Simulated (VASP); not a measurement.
A run of VASP 6.6.1 is set up as follows.

File INCAR:

```
SYSTEM = ZnS
PREC     = Accurate       ! precision mode
ENCUT    = 500            ! plane-wave cutoff, eV
EDIFF    = 1E-6           ! SCF threshold, eV
ISMEAR   = 0              ! smearing method
SIGMA    = 0.02           ! smearing width, eV
LREAL    = .False.        ! projectors in reciprocal space
LASPH    = .True.         ! aspherical terms in the spheres
NELM     = 120            ! most SCF steps
ALGO     = Normal         ! electronic algorithm
ISIF     = 2              ! what is computed and relaxed
LWAVE    = .False.        ! write WAVECAR
LCHARG   = .False.        ! write CHGCAR
GGA      = PE             ! functional
NBANDS   = 16             ! bands
GGA_COMPAT= .False.
```

The input KPOINTS:

```
Automatic mesh
0
Gamma
  8 8 8
  0 0 0
```

The input POSCAR:

```
ZnS
1.0
    0.0000000000      2.7218877308      2.7218877308
    2.7218877308      0.0000000000      2.7218877308
    2.7218877308      2.7218877308      0.0000000000
Zn S
1 1
Direct
    0.2500000000      0.2500000000      0.2500000000
    0.0000000000      0.0000000000      0.0000000000
```

Potentials or basis: VASP PAW PBE potentials, release 64 (Zn, S).

Launch:

```bash
$ cat potpaw_PBE.64/Zn/POTCAR potpaw_PBE.64/S/POTCAR > POTCAR
$ mpirun -np 1 vasp_std > vasp.out
```

**Question.** What does it give for the band gap on the k mesh?

**Answer.** 2.02 eV.

**Question.** Estimate the pressure.

**Answer.** 0.1 GPa.

**Experimental background.**

From “Electronic, vibrational, and thermodynamic properties of ZnS (zincblende and rocksalt structure)”, 2009, arxiv:0911.5022, for a bulk crystal of ZnS at 19 K: band gap 3.85 eV (direct).

Measured gap of ZnS: 3.85 eV (direct; 19 K; quoted in “Electronic, vibrational, and thermodynamic properties of ZnS (zincblende and rocksalt structure)”, 2009, arxiv:0911.5022). This calculation gives 2.02 eV (-1.83 eV). The value is that of PBE, without temperature or zero-point motion. Semilocal functionals fall short of measured gaps as a rule.

The PBE single point behind this (2 atoms in its input) took 14 s of wall time on one MPI rank of Intel Xeon (Emerald Rapids). The host was shared with other jobs, which can slow a run.
